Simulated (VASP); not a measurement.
A run of VASP 6.6.1 is set up as follows.

INCAR

```
PREC = Accurate
ENCUT = 500
EDIFF = 1E-6
ISMEAR = 0
SIGMA = 0.2
LREAL = False
LASPH = True
NELM = 120
ALGO = Normal
ISIF = 2
LWAVE = False
LCHARG = True
GGA = PE
LELF = True
LVHAR = True
NBANDS = 24
GGA_COMPAT = False
```

The input KPOINTS:

```
regular mesh
0
Gamma
  6 6 3
```

File POSCAR:

```
Sn2Te
1.0
    3.2552349735      0.0000000000      0.0000000000
   -1.6276174867      2.8191161823      0.0000000000
    0.0000000000      0.0000000000      9.6769268875
Sn Te
2 1
Direct
    0.0000000000      0.0000000000      0.3317691577
    0.0000000000      0.0000000000      0.6682308423
    0.0000000000      0.0000000000      0.0000000000
```

Potentials or basis: VASP PAW PBE potentials, release 64 (Sn_d, Te).

Run with:

```bash
$ cat potpaw_PBE.64/Sn_d/POTCAR potpaw_PBE.64/Te/POTCAR > POTCAR
$ mpirun -np 1 vasp_std > vasp.out
```

What does it give for the pressure?

0.0 GPa.

Estimate the largest force.

0.023 eV/Å.

What does it give for the band gap on the k mesh?

Zero (bands 17 and 18 overlap by 4.88 eV).

Stress tensor (GPa, compression positive):
```
-0.21  0.00  0.00
 0.00 -0.21  0.00
 0.00  0.00  0.45
```

Caveat: the k points lie up to 0.37 Å⁻¹ apart, too coarse for converged energies and pressures of a metal; spin-orbit coupling is left out, which moves the levels of the heavy elements.

The PBE single point behind this (3 atoms in its input) took 24 s (wall time) on one MPI rank of Intel Xeon (Emerald Rapids). The host was shared with other jobs, which can slow a run.
